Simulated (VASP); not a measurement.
Here is a VASP 6.6.1 calculation.

INCAR

```
SYSTEM = NaH6
PREC = Accurate
ENCUT = 500
EDIFF = 1E-6
ISMEAR = 0
SIGMA = 0.1
LREAL = .FALSE.
LASPH = .TRUE.
NELM = 120
ALGO = Normal
ISIF = 2
LWAVE = .FALSE.
LCHARG = .FALSE.
GGA = PE
NBANDS = 16
GGA_COMPAT = .FALSE.
```

File KPOINTS:

```
Automatic mesh
0
G
  4 4 4
  0 0 0
```

File POSCAR:

```
NaH6
1.0
    3.9996011800      0.0000000000      0.0000000000
    0.0000000000      3.9996011800      0.0000000000
    0.0000000000      0.0000000000      3.9996011800
Na H
1 6
Direct
    0.5000000000      0.5000000000      0.5000000000
    0.0000000000      0.0000000000      0.2994000000
    0.0000000000      0.0000000000      0.7006000000
    0.2994000000      0.0000000000      0.0000000000
    0.7006000000      0.0000000000      0.0000000000
    0.0000000000      0.2994000000      0.0000000000
    0.0000000000      0.7006000000      0.0000000000
```

Potentials or basis: VASP PAW PBE potentials, release 64 (Na_pv, H).

Launch:

```bash
$ cat potpaw_PBE.64/Na_pv/POTCAR potpaw_PBE.64/H/POTCAR > POTCAR
$ mpirun -np 1 vasp_std > vasp.out
```

Task: Predict the largest force.

Result: 1.192 eV/Å.

Task: Estimate the band gap on the k mesh.

Result: Zero (an odd number of electrons rules out a gap without spin polarisation).

Task: What does it give for the pressure?

Result: -11.4 GPa.

Forces on the atoms (eV/Å):
```
Na   0.000  0.000  0.000
H    0.000  0.000  1.192
H    0.000  0.000 -1.192
H    1.192  0.000  0.000
H   -1.192  0.000  0.000
H    0.000  1.192  0.000
H    0.000 -1.192  0.000
```

Caveat: the k points lie up to 0.39 Å⁻¹ apart, too coarse for converged energies and pressures of a metal; an odd number of electrons without spin polarisation forces a metal; a magnetic or distorted state may lie lower.

The PBE single point behind this (7 atoms in its input) took 8.9 s of wall time on one MPI rank of Intel Xeon 8481C. The host was shared with other jobs.
